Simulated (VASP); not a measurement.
Input of a VASP 6.6.1 run:

Contents of INCAR:

```
PREC = Accurate
ENCUT = 520
EDIFF = 1E-6
ISMEAR = 0
SIGMA = 0.1
LREAL = False
LASPH = True
NELM = 80
ALGO = Normal
ISIF = 2
LWAVE = False
LCHARG = True
GGA = PE
LELF = True
LVHAR = True
NBANDS = 20
```

Contents of KPOINTS:

```
regular mesh
0
Gamma
  6 6 4
```

The input POSCAR:

```
CdMo
1.0
    2.7415041911      0.0000000000      0.0000000000
    0.0000000000      2.7415041911      0.0000000000
    0.0000000000      0.0000000000      4.7070312395
Cd Mo
1 1
Direct
    0.5000000000      0.5000000000      0.5000000000
    0.0000000000      0.0000000000      0.0000000000
```

Potentials or basis: VASP PAW PBE potentials, release 64 (Cd, Mo_sv).

Launch:

```sh
$ cat potpaw_PBE.64/Cd/POTCAR potpaw_PBE.64/Mo_sv/POTCAR > POTCAR
$ mpirun -np 1 vasp_std > vasp.out
```

(1) What does it give for the band gap on the k mesh?

(2) What does it give for the pressure?

## Answers

(1) zero (bands 13 and 14 overlap by 0.60 eV).

(2) 0.8 GPa.

Caveat: the k points lie up to 0.38 Å⁻¹ apart, too coarse for converged energies and pressures of a metal.

The PBE single point behind this (2 atoms in its input) took 22 s of wall time on one MPI rank of virtual AMD Turin. The host was shared with other jobs.
